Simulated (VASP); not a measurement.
A run of VASP 6.6.1:

The input INCAR:

```
  PREC = Accurate
  ENCUT = 520
  EDIFF = 1E-6
  ISMEAR = 0
  SIGMA = 0.03
  LREAL = False
  LASPH = True
  NELM = 60
  ALGO = Normal
  ISIF = 2
  LWAVE = False
  LCHARG = False
  GGA = PS
  NBANDS = 28
```

File KPOINTS:

```
regular mesh
0
Gamma
  9 9 6
```

The input POSCAR:

```
PbS
1.0
    2.0338043806     -3.5227081383      0.0000000000
    2.0338043806      3.5227081383      0.0000000000
    0.0000000000      0.0000000000      7.3127322585
Pb S
2 2
Direct
    0.0000110101      0.9999889899      0.4744806178
    0.9999889899      0.0000110101      0.9744806178
    0.6666671182      0.3333328818      0.7047193822
    0.3333328818      0.6666671182      0.2047193822
```

Potentials or basis: VASP PAW PBE potentials, release 64 (Pb_d, S).

Launch:

```console
$ cat potpaw_PBE.64/Pb_d/POTCAR potpaw_PBE.64/S/POTCAR > POTCAR
$ mpirun -np 1 vasp_std > vasp.out
```

Hardware: 1 thread of Intel(R) Xeon(R) Platinum 8488C (Sapphire Rapids) (shared host).

Question: Estimate the wall time of this run.

Answer: Run time: 2.4 min on 1 thread of Intel(R) Xeon(R) Platinum 8488C (Sapphire Rapids) (shared host), peak memory 0.37 GiB. Counts: scf iterations 12, k points 100.
